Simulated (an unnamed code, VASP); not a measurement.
**One calculation of W, two programs**

```
W
1.0
    -1.56793    1.56793    1.56793
     1.56793   -1.56793    1.56793
     1.56793    1.56793   -1.56793
W
1
Direct
  0.00000 0.00000 0.00000
```

Alike in both runs: functional LDA; k mesh 18 × 18 × 18; occupations gaussian, width 0.1 eV; no spin polarisation.

The unnamed code relaxed the structure, and its values are those at the end. VASP's run is a single point on that final structure, the one shown.

|  | VASP | unnamed code |
| --- | --- | --- |
| version | VASP 6.6.1 | unnamed code |
| potentials or method | VASP PAW LDA potentials, release 64 (W_sv) | scalar-relativistic, plane waves, PAW |
| plane-wave cutoff (eV) | 500 | 420 |
| valence electrons in the cell | 14 | 14 |

|  | VASP | unnamed code | unnamed code less VASP |
| --- | --- | --- | --- |
| gap on the k mesh at the Fermi level (eV) | none | none | - |
| pressure (GPa) | 2.0 | 0.0 | -1.95 |

LDA's correlation is that of Perdew and Zunger in VASP and of Perdew and Wang (1992) in the unnamed code. A gap of «none» marks a metal or a gap that the smearing closes.

Neither program's run includes spin-orbit coupling.

How long it took:

|  | unnamed code | VASP |
| --- | --- | --- |
| wall time | 2.9 s | not given |
| run on | 2 threads | 1 core |
| processor | Intel Xeon 6975P-C (Granite Rapids) | Intel Xeon 8259CL |
| launch command | `dft run input.yaml --threads 2 --pin off --max-ram 5120MiB --backend cpu --events-out ev --progress --plain --runs-dir out` | `mpirun -np 1 vasp_std > vasp.out` |

Each time is that of a single run on a host shared with other jobs, which can slow it. The unnamed code's time covers its whole relaxation, of 5 steps. The unnamed code was a development build. These times show the scale of the cost.
